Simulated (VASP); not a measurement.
# H4C19 in VASP: a series of runs

The runs below take H4C19 through single point, with PBE+D3(BJ).

All numbers are computed with VASP 6.6.1; they aren't measurements. Logs are shortened: lines on timing, memory, paths and dates and some standing lists are left out, and cuts for length are marked.

## Step 1: The cell of the first run

The cell holds a slab with vacuum, 23 atoms: a = 7.398 Å, b = 7.398 Å, c = 12.000 Å, α = 90.00°, β = 90.00°, γ = 120.00°.

## Step 2: Single point, PBE+D3(BJ)

The input, INCAR:

```
PREC = Accurate ; ENCUT = 520
EDIFF = 1E-6 ; ISMEAR = -1
SIGMA = 0.05 ; LREAL = Auto
LASPH = True ; NELM = 80
ALGO = Normal ; ISIF = 2
LWAVE = False ; LCHARG = True
GGA = PE ; IVDW = 12
LELF = True ; LVHAR = True
NBANDS = 57
```

The input, KPOINTS:

```
regular mesh
0
Gamma
  2 2 1
```

The input, POSCAR:

```
H4C19
1.0
    7.3980000000      0.0000000000      0.0000000000
   -3.6990000000      6.4068560000      0.0000000000
    0.0000000000      0.0000000000     12.0000000000
C H
19 4
Direct
   -0.0015607745     -0.0012705833      0.0611168663
    0.2203722889      0.1097034448      0.0608699881
   -0.0022498009      0.3323309424      0.0609174120
    0.2210408762      0.4439744160      0.0610059382
   -0.0013232382      0.6663086993      0.0608678555
    0.2201321593      0.7770699390      0.0609553871
    0.3311031132     -0.0010200172      0.0606448603
    0.5544120544      0.1106741108      0.0601468423
    0.3320269831      0.3330013003      0.0607006091
    0.5534526631      0.4436985995      0.0602161927
    0.3317802501      0.6653879740      0.0609702370
    0.5536894371      0.7763620362      0.0609447127
    0.6653162192     -0.0003501724      0.0607500109
    0.8867800925      0.1104039723      0.0610036941
    0.6650894824      0.3320513112      0.0598346987
    0.8870163356      0.4430270339      0.0604642094
    0.6643826005      0.6656412420      0.0607588177
    0.8877192141      0.7773086575      0.0609575005
    0.6048609105      0.2971153659      0.3441455527
    0.6537419035      0.4563685038      0.3168542146
    0.4539294335      0.1886762751      0.3063682538
    0.7212793459      0.2556513534      0.3177649447
    0.5904808505      0.2877722956      0.4350739015
```

Potentials or basis: VASP PAW PBE potentials, release 64 (C, H).

Launch:

```sh
$ cat potpaw_PBE.64/C/POTCAR potpaw_PBE.64/H/POTCAR > POTCAR
$ mpirun -np 1 vasp_std > vasp.out
```

OUTCAR:

```text
PREC = Accurate
   ENCUT = 520
   EDIFF = 1E-6
   ISMEAR = -1
   LREAL = Auto
   LASPH = True
   NELM = 80
   ISIF = 2
   GGA = PE
   IVDW = 12
 IVDW          = 12

 ion  position               nearest neighbor table
   1  0.998  0.999  0.061-  18 1.42   2 1.42  14 1.43
   2  0.220  0.110  0.061-   7 1.42   1 1.42   9 1.43
   3  0.998  0.332  0.061-  16 1.42  14 1.42   4 1.43
   4  0.221  0.444  0.061-  11 1.42   9 1.42   3 1.43
   5  0.999  0.666  0.061-   6 1.42  18 1.42  16 1.43
   6  0.220  0.777  0.061-   5 1.42   7 1.42  11 1.43
[... 10 lines left out ...]
  17  0.664  0.666  0.061-  12 1.42  10 1.42  18 1.43
  18  0.888  0.777  0.061-   1 1.42   5 1.42  17 1.43
  19  0.605  0.297  0.344-  23 1.10  20 1.10  21 1.10  22 1.10
  20  0.654  0.456  0.317-  19 1.10
  21  0.454  0.189  0.306-  19 1.10
  22  0.721  0.256  0.318-  19 1.10
  23  0.590  0.288  0.435-  19 1.10

  LATTYP: Found a hexagonal cell.
 ALAT       =     7.3980000000
 C/A-ratio  =     1.6220600162

  Lattice vectors:

 A1 = (   7.3980000000,   0.0000000000,   0.0000000000)
 A2 = (  -3.6990000000,   6.4068560000,   0.0000000000)
 A3 = (   0.0000000000,   0.0000000000,  12.0000000000)

Analysis of symmetry for initial positions (statically):
=====================================================================
 Subroutine PRICEL returns:
 Original cell was already a primitive cell.

 Routine SETGRP: Setting up the symmetry group for a
 hexagonal supercell.

 Subroutine GETGRP returns: Found  1 space group operations
 (whereof  1 operations were pure point group operations)
 out of a pool of 24 trial point group operations.

The static configuration has the point symmetry C_1 .

Analysis of symmetry for dynamics (positions and initial velocities):
=====================================================================
 Subroutine PRICEL returns:
 Original cell was already a primitive cell.

 Routine SETGRP: Setting up the symmetry group for a
 hexagonal supercell.

 Subroutine GETGRP returns: Found  1 space group operations
 (whereof  1 operations were pure point group operations)
 out of a pool of 24 trial point group operations.

The dynamic configuration has the point symmetry C_1 .

 Subroutine INISYM returns: Found  1 space group operations
 (whereof  1 operations are pure point group operations),
 and found     1 'primitive' translations

----------------------------------------------------------------------------------------

                                     Primitive cell

  volume of cell :     568.7750

  direct lattice vectors                    reciprocal lattice vectors
     7.398000000  0.000000000  0.000000000     0.135171668  0.078041398  0.000000000
    -3.699000000  6.406856000  0.000000000     0.000000000  0.156082796  0.000000000
     0.000000000  0.000000000 12.000000000     0.000000000  0.000000000  0.083333333

  length of vectors
     7.398000000  7.398000054 12.000000000     0.156082797  0.156082796  0.083333333

  position of ions in fractional coordinates (direct lattice)
     0.998439226  0.998729417  0.061116866
     0.220372289  0.109703445  0.060869988
     0.997750199  0.332330942  0.060917412
     0.221040876  0.443974416  0.061005938
     0.998676762  0.666308699  0.060867855
     0.220132159  0.777069939  0.060955387
[... 15 lines left out ...]
     0.721279346  0.255651353  0.317764945
     0.590480851  0.287772296  0.435073901

  ion indices of the primitive-cell ions
   primitive index   ion index
                 1           1
                 2           2
                 3           3
                 4           4
                 5           5
                 6           6
[... 15 lines left out ...]
                22          22
                23          23

----------------------------------------------------------------------------------------

 KPOINTS: regular mesh

Automatic generation of k-mesh.
 Grid dimensions read from file:
 generate k-points for:    2    2    1

 Generating k-lattice:

  Cartesian coordinates                     Fractional coordinates (reciprocal lattice)
     0.067585834  0.039020699  0.000000000     0.500000000  0.000000000  0.000000000
     0.000000000  0.078041398  0.000000000     0.000000000  0.500000000  0.000000000
     0.000000000  0.000000000  0.083333333     0.000000000  0.000000000  1.000000000

  Length of vectors
     0.078041399  0.078041398  0.083333333

  Shift w.r.t. Gamma in fractional coordinates (k-lattice)
     0.000000000  0.000000000  0.000000000

 Subroutine IBZKPT returns following result:
 ===========================================

 Found      4 irreducible k-points:

 Following reciprocal coordinates:
            Coordinates               Weight
  0.000000  0.000000  0.000000      1.000000
  0.500000  0.000000  0.000000      1.000000
  0.000000  0.500000  0.000000      1.000000
  0.500000  0.500000  0.000000      1.000000
   k-points           NKPTS =      4   k-points in BZ     NKDIM =      4   number of bands    NBANDS=     57
   number of dos      NEDOS =    301   number of ions     NIONS =     23
   total plane-waves  NPLWV = 282240
   dimension x,y,z NGX =    56 NGY =   56 NGZ =   90
   dimension x,y,z NGXF=   112 NGYF=  112 NGZF=  180
   ions per type =              19   4
   NGX,Y,Z   is equivalent  to a cutoff of  12.58, 12.58, 12.47 a.u.
   NGXF,Y,Z  is equivalent  to a cutoff of  25.17, 25.17, 24.94 a.u.
 SYSTEM =  unknown system
   PREC   = accura    normal or accurate (medium, high low for compatibility)
   ISTART =      0    job   : 0-new  1-cont  2-samecut
   ICHARG =      2    charge: 1-file 2-atom 10-const
   ISPIN  =      1    spin polarized calculation?
   LNONCOLLINEAR =      F non collinear calculations
   LSORBIT =      F    spin-orbit coupling
   LASPH  =      T    aspherical Exc in radial PAW
   ENCUT  =  520.0 eV  38.22 Ry    6.18 a.u.  13.76 13.76 22.31*2*pi/ulx,y,z
   NELM   =     80;   NELMIN=  2; NELMDL= -5     # of ELM steps
   EDIFF  = 0.1E-05   stopping-criterion for ELM
   LREAL  =      T    real-space projection
   EDIFFG = 0.1E-04   stopping-criterion for IOM
   NSW    =      0    number of steps for IOM
   IBRION =     -1    ionic relax: 0-MD 1-quasi-New 2-CG
   NFREE  =      0    steps in history (QN), initial steepest desc. (CG)
   ISIF   =      2    stress and relaxation
   ISYM   =      2    0-nonsym 1-usesym 2-fastsym
   POTIM  = 0.5000    time-step for ionic-motion
   TEBEG  =    0.0;   TEEND  =   0.0 temperature during run
   PSTRESS=    0.0 pullay stress
   NELECT =      80.0000    total number of electrons
   NUPDOWN=      -1.0000    fix difference up-down
   EMIN   =  10.00;   EMAX   =-10.00  energy-range for DOS
   EFERMI =   0.00;   METHOD = LEGACY
   ISMEAR =    -1;   SIGMA  =   0.05  broadening in eV -4-tet -1-fermi 0-gaus
   EFERMI_NEDOS =   21; number of points for ismear=-14 and -15
   IALGO  =     38    algorithm
   IMIX   =      4    mixing-type and parameters
     AMIX     =   0.40;   BMIX     =  1.00
     AMIX_MAG =   1.60;   BMIX_MAG =  1.00
  volume/ion in A,a.u.               =      24.73       166.88
  Fermi-wavevector in a.u.,A,eV,Ry     =   0.851382  1.608879  9.862209  0.724852
  Thomas-Fermi vector in A             =   1.967507
   LORBIT       =      0    0 simple, 1 ext, 2 COOP (PROOUT), +10 PAW based schemes
   GGA     = PE    functional components
   LHFCALC =     F    Hartree Fock is set to
   AEXX    =    0.0000 exact exchange contribution
   IVDW    =    12    specifies the selected vdW correction
   LEPSILON=     F    determine dielectric tensor
   LRPA    =     F    only Hartree local field effects (RPA)
 non-spin polarized calculation
  energy-cutoff  :      520.00
  volume of cell :      568.78
 maximum number of plane-waves:     15363
 NGX is ok and might be reduce to    56

 number of electron      80.0000000 magnetization

 Free energy of the ion-electron system (eV)
  ---------------------------------------------------
  ext. energy  EPLUGINS =         0.00000000
  ---------------------------------------------------
  free energy    TOTEN  =      -189.65873354 eV

  energy without entropy =     -189.59869240  energy(sigma->0) =     -189.62871297

 E-fermi :  -1.5215     XC(G=0):  -4.2744

 val. band max:       -1.5659437805   @ k =   0.0000   0.0000   0.0000
 cond. band min:      -1.4774055877   @ k =   0.0000   0.0000   0.0000
 fundamental gap:      0.0885381928
 Fermi energy:        -1.5215201644

 k-point     1 :       0.0000    0.0000    0.0000
  band No.  band energies     occupation
      1     -21.0422      2.00000
      2     -18.4924      2.00000
      3     -18.4905      2.00000
      4     -18.4493      2.00000
      5     -18.4480      2.00000
      6     -18.4339      2.00000
[... 44 lines left out ...]
     51       3.4279      0.00000
     52       4.4753      0.00000

 k-point     2 :       0.5000    0.0000    0.0000
  band No.  band energies     occupation
      1     -20.3888      2.00000
      2     -20.3870      2.00000
      3     -19.1135      2.00000
      4     -19.0773      2.00000
      5     -16.6266      2.00000
      6     -16.6262      2.00000
[... 44 lines left out ...]
     51       4.0051      0.00000
     52       4.2262      0.00000

 k-point     3 :       0.0000    0.5000    0.0000
  band No.  band energies     occupation
      1     -20.3889      2.00000
      2     -20.3869      2.00000
      3     -19.1134      2.00000
      4     -19.0774      2.00000
      5     -16.6271      2.00000
      6     -16.6255      2.00000
[... 44 lines left out ...]
     51       4.0241      0.00000
     52       4.2276      0.00000

 k-point     4 :       0.5000    0.5000    0.0000
  band No.  band energies     occupation
      1     -20.3887      2.00000
      2     -20.3870      2.00000
      3     -19.1132      2.00000
      4     -19.0776      2.00000
      5     -16.6264      2.00000
      6     -16.6259      2.00000
[... 44 lines left out ...]
     51       4.0320      0.00000
     52       4.2250      0.00000
 [bands above 52 left out]

------------------------ aborting loop because EDIFF is reached ----------------------------------------

 Edisp (eV)   -1.79017

 E8    (eV) :    -0.5410

  FORCE on cell =-STRESS in cart. coord.  units (eV):
  Direction    XX          YY          ZZ          XY          YZ          ZX
  --------------------------------------------------------------------------------------
  -------------------------------------------------------------------------------------
  Total       0.96082     0.93628    -0.16474    -0.00207     0.01245     0.00425
  in kB       2.70653     2.63741    -0.46404    -0.00583     0.03508     0.01198
  external pressure =        1.63 kB  Pullay stress =        0.00 kB

 VOLUME and BASIS-vectors are now :
 -----------------------------------------------------------------------------
  energy-cutoff  :      520.00
  volume of cell :      568.78
      direct lattice vectors                 reciprocal lattice vectors
     7.398000000  0.000000000  0.000000000     0.135171668  0.078041398  0.000000000
    -3.699000000  6.406856000  0.000000000     0.000000000  0.156082796  0.000000000
     0.000000000  0.000000000 12.000000000     0.000000000  0.000000000  0.083333333

 POSITION                                       TOTAL-FORCE (eV/Angst)
 -----------------------------------------------------------------------------------
      3.69215      6.39872      0.73340         0.001237     -0.004861     -0.000867
      1.22452      0.70285      0.73044         0.002871     -0.006767      0.002223
      6.15206      2.12920      0.73101        -0.010852      0.005848     -0.001051
     -0.00700      2.84448      0.73207         0.011010      0.015525     -0.001925
      4.92353      4.26894      0.73041         0.010463      0.011162      0.000906
     -1.24584      4.97858      0.73146        -0.001026     -0.010783     -0.002299
[... 15 lines left out ...]
      4.39037      1.63792      3.81318         0.011353     -0.003671     -0.006587
      3.30391      1.84372      5.22089        -0.000693     -0.000274      0.020034
 -----------------------------------------------------------------------------------
    total drift:                                0.013736     -0.001000      0.012246

  FREE ENERGIE OF THE ION-ELECTRON SYSTEM (eV)
  ---------------------------------------------------
  free  energy   TOTEN  =      -191.4489083238 eV

  energy  without entropy=     -191.3888671825  energy(sigma->0) =     -191.41888775
```

Run time: 9.4 min. Hardware: 1 thread of Intel Xeon 8259CL, shared host; peak memory 0.59 GiB.

What came out:

- Free energy: -191.4489 eV
- Largest force: 0.020 eV/Å
- Band gap on the k mesh: 0.09 eV
- Dispersion energy per atom: -0.078 eV

Forces on the atoms (eV/Å):
```
C    0.001 -0.005 -0.001
C    0.003 -0.007  0.002
C   -0.011  0.006 -0.001
C    0.011  0.016 -0.002
C    0.010  0.011  0.001
C   -0.001 -0.011 -0.002
C   -0.006  0.010 -0.002
C   -0.004 -0.003  0.001
C    0.010  0.003  0.000
C   -0.006  0.002  0.001
C   -0.009 -0.005  0.000
C    0.002 -0.003 -0.001
C   -0.003  0.018 -0.001
C   -0.006 -0.008 -0.001
C    0.003 -0.005  0.003
C    0.004 -0.005  0.000
C    0.002 -0.015  0.000
C    0.000 -0.001  0.000
C    0.003 -0.001  0.002
H   -0.003  0.014 -0.006
H   -0.012 -0.009 -0.008
H    0.011 -0.004 -0.007
H   -0.001  0.000  0.020
```

Caveat: the k points lie up to 0.49 Å⁻¹ apart; there is no dipole correction, which matters where the two faces differ.

## Step 3: Single point, PBE+D3(BJ)

The input, INCAR:

```
SYSTEM = H4C19
PREC = Accurate
ENCUT = 520
EDIFF = 1E-6
ISMEAR = -1
SIGMA = 0.05
LREAL = Auto
LASPH = .TRUE.
NELM = 80
ALGO = Normal
ISIF = 2
LWAVE = .FALSE.
LCHARG = .TRUE.
GGA = PE
IVDW = 12
LELF = .TRUE.
LVHAR = .TRUE.
NBANDS = 57
```

The input, KPOINTS:

```
regular mesh
0
G
  2 2 1
  0 0 0
```

The input, POSCAR:

```
H4C19
1.0
    7.3980000000      0.0000000000      0.0000000000
   -3.6990000000      6.4068560000      0.0000000000
    0.0000000000      0.0000000000     12.0000000000
C H
19 4
Direct
   -0.0015607774     -0.0012705140      0.0611168333
    0.2203722550      0.1097034177      0.0608700000
   -0.0022498146      0.3323308656      0.0609174167
    0.2210408594      0.4439743924      0.0610059167
   -0.0013232031      0.6663087168      0.0608678333
    0.2201321422      0.7770699076      0.0609554167
    0.3311031381     -0.0010200011      0.0606448333
    0.5544120686      0.1106740966      0.0601468333
    0.3320269791      0.3330012412      0.0607005833
    0.5534527034      0.4436985941      0.0602161667
    0.3317802317      0.6653879844      0.0609702500
    0.5536894167      0.7763620721      0.0609447500
    0.6653163022     -0.0003500937      0.0607500000
    0.8867800879      0.1104039173      0.0610036667
    0.6650894617      0.3320513213      0.0598346667
    0.8870163235      0.4430269699      0.0604642500
    0.6643826972      0.6656413068      0.0607588333
    0.8877192395      0.7773087143      0.0609575000
    0.6048608445      0.2971153090      0.3441455833
    0.6537418126      0.4563684590      0.3168542500
    0.4539293999      0.1886763180      0.3063682500
    0.7212792810      0.2556512898      0.3177649167
    0.5904809298      0.2877723489      0.4350739167
```

Potentials or basis: VASP PAW PBE potentials, release 64 (C, H).

Launch:

```sh
$ cat potpaw_PBE.64/C/POTCAR potpaw_PBE.64/H/POTCAR > POTCAR
$ mpirun -np 1 vasp_std > vasp.out
```

Run time: 10 min. Hardware: 1 thread of Intel Xeon 8259CL, shared host; peak memory 0.58 GiB.

The run converged. Its results:

```
Free energy                : -191.4489 eV
Largest force              : 0.020 eV/Å
Band gap on the k mesh     : 0.09 eV
Dispersion energy per atom : -0.078 eV
```

Forces in eV/Å, atoms in the order of the input:
```
C    0.001 -0.005 -0.001
C    0.003 -0.007  0.002
C   -0.011  0.006 -0.001
C    0.011  0.016 -0.002
C    0.010  0.011  0.001
C   -0.001 -0.011 -0.002
C   -0.006  0.010 -0.002
C   -0.004 -0.003  0.001
C    0.010  0.003  0.000
C   -0.006  0.002  0.001
C   -0.009 -0.005  0.000
C    0.002 -0.003 -0.001
C   -0.003  0.018 -0.001
C   -0.006 -0.008 -0.001
C    0.003 -0.005  0.003
C    0.004 -0.005  0.000
C    0.002 -0.015  0.000
C    0.000 -0.001  0.000
C    0.003 -0.001  0.002
H   -0.003  0.014 -0.006
H   -0.012 -0.009 -0.008
H    0.011 -0.004 -0.007
H   -0.001  0.000  0.020
```

Levels at points of the mesh, in eV from the valence-band top:
```csv
k point,band 36,band 37,band 38,band 39,band 40,band 41,band 42,band 43,band 44,band 45
"(0.00, 0.00, 0.00)",-4.47,-3.00,-3.00,0.00,0.00,0.09,0.09,3.05,4.16,4.82
"(0.50, 0.00, 0.00)",-2.62,-2.61,-2.60,-2.59,-2.31,1.72,2.55,2.55,2.58,2.58
"(0.00, 0.50, 0.00)",-2.62,-2.62,-2.59,-2.59,-2.31,1.72,2.55,2.55,2.58,2.58
"(0.50, 0.50, 0.00)",-2.61,-2.61,-2.60,-2.60,-2.31,1.72,2.55,2.55,2.57,2.58
```

Caveat: the k points lie up to 0.49 Å⁻¹ apart; there is no dipole correction, which matters where the two faces differ.

(Continued in part 2 of 2.)
